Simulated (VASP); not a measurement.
Here is a VASP 6.6.1 calculation.

File INCAR:

```
SYSTEM = CuO
PREC = Accurate
ENCUT = 520
EDIFF = 1E-6
ISMEAR = 0
SIGMA = 0.05
LREAL = .False.
LASPH = .True.
NELM = 60
ALGO = Normal
ISIF = 2
LWAVE = .False.
LCHARG = .False.
GGA = PE
NBANDS = 25
```

Contents of KPOINTS:

```
Automatic mesh
0
Gamma
  12 12 8
  0 0 0
```

Contents of POSCAR:

```
CuO
1.0
    2.0609338429     -2.0636538111      0.1615893100
    2.0609338429      2.0636538111      0.1615893100
   -0.4023500311      0.0000000000      5.1283278248
Cu O
2 2
Direct
    0.0000000000      0.5000000000      0.0000000000
    0.5000000000      0.0000000000      0.5000000000
    0.5000123192      0.4999876808      0.2500000000
    0.4999876808      0.5000123192      0.7500000000
```

Potentials or basis: VASP PAW PBE potentials, release 64 (Cu, O).

Command:

```bash
$ cat potpaw_PBE.64/Cu/POTCAR potpaw_PBE.64/O/POTCAR > POTCAR
$ mpirun -np 1 vasp_std > vasp.out
```

Q: Predict the band gap on the k mesh.

A: Zero (bands 17 and 18 overlap by 1.17 eV).

Q: What does it give for the pressure?

A: 3.6 GPa.

Stress tensor (GPa, compression positive):
```
 3.46  0.00 -0.04
 0.00  3.47  0.00
-0.04  0.00  3.95
```

Caveat: the cell stands under pressure; semilocal functionals often make such compounds metallic where correlation or magnetic order opens a gap, which also shifts bond lengths. With open d or f shells a metallic result of PBE can be an artefact of self-interaction; +U or a hybrid may open a gap.

The PBE single point behind this (4 atoms in its input) took 2.1 min on one MPI rank of Intel Xeon 6975P-C (Granite Rapids). The host was shared with other jobs.
